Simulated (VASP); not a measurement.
Input of a VASP 6.6.1 run:

File INCAR:

```
ALGO = Normal ; EDIFF = 1E-8
ENCUT = 500 ; GGA = PE
GGA_COMPAT = F ; IBRION = 8
ISIF = 2 ; ISMEAR = 0
LASPH = T ; LCHARG = F
LREAL = F ; LWAVE = F
NELM = 120 ; NSW = 1
PREC = Accurate ; SIGMA = 0.01
```

KPOINTS

```
k-points
0
Gamma
  10 10 10
```

The input POSCAR:

```
SnTe
1.0
    0.0000000000      3.2051637798      3.2051637798
    3.2051637798      0.0000000000      3.2051637798
    3.2051637798      3.2051637798      0.0000000000
Sn Te
1 1
Direct
    0.0000000000      0.0000000000      0.0000000000
    0.5000000000      0.5000000000      0.5000000000
```

Potentials or basis: VASP PAW PBE potentials, release 64 (Sn_d, Te).

Run with:

```sh
$ cat potpaw_PBE.64/Sn_d/POTCAR potpaw_PBE.64/Te/POTCAR > POTCAR
$ mpirun -np 1 vasp_std > vasp.out
```

Q: What does it give for the highest phonon frequency at Γ, LO-TO splitting left out?

A: 0 cm⁻¹.

Q: Estimate the most unstable mode.

A: 49i cm⁻¹.

Phonon frequencies in cm⁻¹ (negative: imaginary):
```
              q point        frequencies
(0.000, 0.000, 0.000)  -49 -49 -49 0 0 0
```

Caveat: some modes are imaginary.

The PBE phonon run behind this took 5.7 min of wall time on one MPI rank of Intel Xeon 8481C. The host was shared with other jobs, which can slow a run.
